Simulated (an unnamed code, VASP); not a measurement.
**ZrS in VASP and in the unnamed code**

INCAR

```
SYSTEM = ZrS
ALGO = Normal
EDIFF = 1E-6
ENCUT = 520
GGA = PS
ISIF = 2
ISMEAR = 0
LASPH = .TRUE.
LCHARG = .FALSE.
LREAL = .FALSE.
LWAVE = .FALSE.
NBANDS = 16
NELM = 80
PREC = Accurate
SIGMA = 0.15
```

The input KPOINTS:

```
k-points
0
G
  20 20 20
  0 0 0
```

File POSCAR:

```
ZrS
1.0
    0.0000000000      2.5055830895      2.5830753500
    2.5055830895      0.0000000000      2.5830753500
    2.5055830895      2.5055830895      0.0000000000
Zr S
1 1
Direct
    0.0000000000      0.0000000000      0.0000000000
    0.5000000000      0.5000000000      0.5000000000
```

Input for the unnamed code:

```yaml
crystal:
  lattice:
    - [0.0, 2.5055830895, 2.58307535]
    - [2.5055830895, 0.0, 2.58307535]
    - [2.5055830895, 2.5055830895, 0.0]
  atoms:
    - { symbol: Zr, position: [0.0, 0.0, 0.0] }
    - { symbol: S, position: [0.5, 0.5, 0.5] }
basis:
  ecutwfc: 420
kpoints:
  mp_grid: { grid: [20, 20, 20] }
hamiltonian:
  xc: pbesol
scf:
  occupations: { method: gaussian, width: 0.15 }
output:
  forces: true
  stress: true
  eigenvalues: true
  write_density: true
  write_potential: true
  elf: true
  volumetric_format: npy
```

Change from the starting cell: strain -0.030 along x and y, +0.000 along z, atoms carried along.

Alike in both runs: task single point; functional PBEsol; k mesh 20 × 20 × 20; occupations gaussian, width 0.15 eV; no spin polarisation.

|  | VASP | unnamed code |
| --- | --- | --- |
| version | VASP 6.6.1 | unnamed code |
| potentials or method | VASP PAW PBE potentials, release 64 (Zr_sv, S) | scalar-relativistic, plane waves, PAW |
| plane-wave cutoff (eV) | 520 | 420 |
| valence electrons in the cell | 18 | 18 |

|  | VASP | unnamed code | unnamed code less VASP |
| --- | --- | --- | --- |
| gap on the k mesh at the Fermi level (eV) | none | none | - |
| pressure (GPa) | 11.0 | 10.7 | -0.29 |
| traceless stress, the component that is largest in VASP (GPa) | -7.83 | -7.79 | +0.042 |

VASP's potentials were made for PBE, not for PBEsol. A gap of «none» marks a metal or a gap that the smearing closes. The functional is the same, so the differences come from potentials, cutoffs and numerics.

How long it took:

|  | VASP | unnamed code |
| --- | --- | --- |
| wall time | not given | 13 s |
| run on | 1 core | 2 threads |
| processor | Intel Xeon Platinum 8259CL (Skylake/Cascade Lake) | Intel Xeon at 2.7 GHz |
| launch command | `mpirun -np 1 vasp_std > vasp.out` | `dft run input.yaml --threads 2 --pin off --max-ram 5120MiB --backend cpu --events-out ev --progress --plain --runs-dir out` |

Each run was timed once on a shared host, so it is rough. A time includes anything else that the run computed. The unnamed code was a development build. These times show the scale of the cost.
